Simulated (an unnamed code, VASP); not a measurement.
# Two plane-wave programs on Li2O

```
O Li
1.0
     0.00000    2.32685    2.32685
     2.32685    0.00000    2.32685
     2.32685    2.32685    0.00000
O Li
1 2
Cartesian
  0.0000 0.0000 0.0000
  1.1634 1.1634 1.1634
  3.4903 3.4903 3.4903
```

Alike in both runs: task relaxation of cell and atoms; functional PBEsol; dispersion D3(BJ); k mesh 10 × 10 × 10; occupations fermi-dirac, width 0.05 eV; no spin polarisation.

|  | VASP | unnamed code |
| --- | --- | --- |
| version | VASP 6.6.1 | unnamed code |
| potentials or method | VASP PAW PBE potentials, release 64 (O, Li_sv) | unnamed-code PAW |
| plane-wave cutoff (eV) | 750 | 420 |
| valence electrons in the cell | 12 | 12 |

```tsv
	VASP	unnamed code	unnamed code less VASP
gap on the k mesh at the Fermi level, each at its own relaxed structure (eV)	4.96	4.98	+0.018
relaxed volume (Å³/atom)	7.60	7.57	-0.030
relaxed cell length with the largest relative difference (Å)	3.183	3.179	-0.0043
```

VASP's potentials were made for PBE, not for PBEsol.

Noted on the unnamed code's run: the plane-wave basis is chosen anew once the cell has moved, so the energies of steps on either side of that aren't comparable.

Cost of the runs:

- unnamed code: 2 s of wall time on 2 threads of an Intel Xeon 6975P-C (Granite Rapids), started by `dft run input.yaml --threads 2 --pin off --max-ram 5632MiB --backend cpu --events-out ev --progress --plain --runs-dir out`.

Each run was timed once on a shared host, so it is rough. The unnamed code's time covers its whole relaxation, of 8 steps. The unnamed code was a development build.
